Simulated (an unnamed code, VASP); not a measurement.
# Sn4CO5 in VASP and in the unnamed code

File INCAR:

```
SYSTEM = Sn4CO5
PREC = Accurate
ENCUT = 520
EDIFF = 1E-6
ISMEAR = 0
SIGMA = 0.1
LREAL = .FALSE.
LASPH = .TRUE.
NELM = 120
ALGO = Normal
ISIF = 2
LWAVE = .FALSE.
LCHARG = .FALSE.
LDIPOL = .TRUE.
IDIPOL = 3
DIPOL = 0.5 0.5 0.323
GGA = PE
IVDW = 12
NBANDS = 56
GGA_COMPAT = .FALSE.
NELMDL = -8
```

KPOINTS

```
regular mesh
0
G
  7 5 1
  0 0 0
```

POSCAR

```
Sn4CO5
1.0
    3.8363720854      0.0000000000      0.0000000000
    0.0000000000      6.1139355937      0.0000000000
    0.0000000000      0.0000000000     23.2716647157
O Sn C
5 4 1
Direct
    0.0000000000      0.3937311051      0.1718828476
    0.5000000000      0.5905966576      0.2360622870
    0.0000000000      0.7891442786      0.2999263603
    0.5000000000      0.9914786678      0.3618849282
    0.7500000000      1.2414786678      0.5208765623
    0.5000000000      0.2462583311      0.2031056929
    0.0000000000      0.7380694316      0.2048394417
    0.5000000000      0.6484830883      0.3341121374
    0.0000000000      0.1189669940      0.3308043554
    0.7500000000      1.2414786678      0.5702928810
```

Input for the unnamed code:

```yaml
crystal:
  lattice:
    - [3.8363720854, 0.0, 0.0]
    - [0.0, 6.1139355937, 0.0]
    - [0.0, 0.0, 23.2716647157]
  atoms:
    - { symbol: O, position: [0.0, 0.3937311051, 0.1718828476] }
    - { symbol: Sn, position: [0.5, 0.2462583311, 0.2031056929] }
    - { symbol: Sn, position: [0.0, 0.7380694316, 0.2048394417] }
    - { symbol: O, position: [0.5, 0.5905966576, 0.236062287] }
    - { symbol: O, position: [0.0, 0.7891442786, 0.2999263603] }
    - { symbol: Sn, position: [0.5, 0.6484830883, 0.3341121374] }
    - { symbol: Sn, position: [0.0, 0.118966994, 0.3308043554] }
    - { symbol: O, position: [0.5, 0.9914786678, 0.3618849282] }
    - { symbol: O, position: [0.75, 1.2414786678, 0.5208765623] }
    - { symbol: C, position: [0.75, 1.2414786678, 0.570292881] }
basis:
  ecutwfc: 420
kpoints:
  mp_grid: { grid: [7, 5, 1] }
hamiltonian:
  xc: pbe
  pseudopotentials: { kind: paw, paw: { folder: soft_1 } }
  dispersion: d3bj
scf:
  occupations: { method: gaussian, width: 0.1 }
output:
  forces: true
  eigenvalues: true
  write_density: true
  write_potential: true
  elf: true
  volumetric_format: npy
efield:
  axis: 3
  dipole_correction: true
  ramp_width: 0.04
```

Alike in both runs: task single point; functional PBE; dispersion D3(BJ); k mesh 7 × 5 × 1; occupations gaussian, width 0.1 eV; no spin polarisation.

|  | VASP | unnamed code |
| --- | --- | --- |
| version | VASP 6.6.1 | unnamed code |
| potentials or method | VASP PAW PBE potentials, release 64 (O, Sn_d, C) | scalar-relativistic, plane waves, PAW |
| plane-wave cutoff (eV) | 520 | 420 |
| valence electrons in the cell | 90 | 90 |

VASP gave:

```
gap on the k mesh at the Fermi level (eV) : 0.90
least direct gap on the mesh (eV)         : 0.95
rms of the force components (eV/Å)        : 0.362
```

Problem. Which values does the unnamed code return?

Solution. gap on the k mesh at the Fermi level (eV): 0.92; least direct gap on the mesh (eV): 0.97; rms of the force components (eV/Å): 0.510.

The unnamed code's warnings: xc potential rough in thin density.

Noted on VASP's run: the standard files for N, O and F lose accuracy on very short bonds.

Cost of the runs:

|  | VASP | unnamed code |
| --- | --- | --- |
| wall time | not given | 102 s |
| run on | 1 core | 2 threads |
| processor | Intel Xeon Platinum 8259CL (Skylake/Cascade Lake) | Arm Neoverse N1 |
| launch command | `mpirun -np 1 vasp_std > vasp.out` | `dft run input.yaml --threads 2 --pin off --max-ram 6144MiB --backend cpu --events-out ev --progress --plain --runs-dir out` |

Each run was timed once on a shared host, so it is rough. A time includes anything else that the run computed. The unnamed code was a development build. These times show the scale of the cost.
